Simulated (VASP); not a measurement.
Write the native input for VASP 6.6.1 that does the following.

* Task: single point
* Functional: r2SCAN
* Potentials or basis: VASP PAW PBE potentials, release 64 (Nb_sv, H)
* Cutoff: 520 eV
* k mesh: 14 × 14 × 14
* Occupations: gaussian, width 0.05 eV
* Spin: no spin polarisation
* Dipole correction: no
* Further INCAR settings: ALGO = Normal; EDIFF = 1e-07; NBANDS = 14

NbH:

```
CELL_PARAMETERS angstrom
-1.55151 1.55151 1.91582
1.55151 -1.55151 1.91582
1.55151 1.55151 -1.91582
ATOMIC_POSITIONS crystal
Nb 0.00000 0.00000 0.00000
H 0.50000 0.50000 0.00000
```

One way to write it, as run:

POSCAR

```
NbH
1.0
   -1.5515066834      1.5515066834      1.9158215514
    1.5515066834     -1.5515066834      1.9158215514
    1.5515066834      1.5515066834     -1.9158215514
Nb H
1 1
Direct
    0.0000000000      0.0000000000      0.0000000000
    0.5000000000      0.5000000000      0.0000000000
```

INCAR.step1

```
SYSTEM = NbH
PREC = Accurate ; ENCUT = 520
ISMEAR = 0 ; SIGMA = 0.05
LREAL = .FALSE. ; LASPH = .TRUE.
NELM = 100 ; NBANDS = 14
GGA = PE ; ALGO = Normal
EDIFF = 1E-4 ; LWAVE = .TRUE.
LCHARG = .FALSE.
```

INCAR.step2

```
SYSTEM = NbH
PREC = Accurate ; ENCUT = 520
EDIFF = 1E-7 ; ISMEAR = 0
SIGMA = 0.05 ; LREAL = .FALSE.
LASPH = .TRUE. ; NELM = 100
ALGO = Normal ; ISIF = 2
LWAVE = .FALSE. ; LCHARG = .FALSE.
METAGGA = R2SCAN ; LMIXTAU = .TRUE.
NBANDS = 14 ; ISTART = 1
```

KPOINTS

```
Automatic mesh
0
G
  14 14 14
  0 0 0
```

Potentials or basis: VASP PAW PBE potentials, release 64 (Nb_sv, H).

Command:

```bash
$ cat potpaw_PBE.64/Nb_sv/POTCAR potpaw_PBE.64/H/POTCAR > POTCAR
$ cp INCAR.step1 INCAR
$ mpirun -np 1 vasp_std > vasp.out
$ cp INCAR.step2 INCAR
$ mpirun -np 1 vasp_std > vasp.out
```

Results of the run:

- Pressure: 20.1 GPa
- Band gap on the k mesh: zero (bands 7 and 8 overlap by 5.10 eV)

Caveat: the cell stands under pressure; the PAW data sets were made with another functional, which shifts forces and pressure a little.

It took 110 s on 1 thread of Intel(R) Xeon(R) Platinum 8488C (Sapphire Rapids) (shared host), peak memory 0.19 GiB.
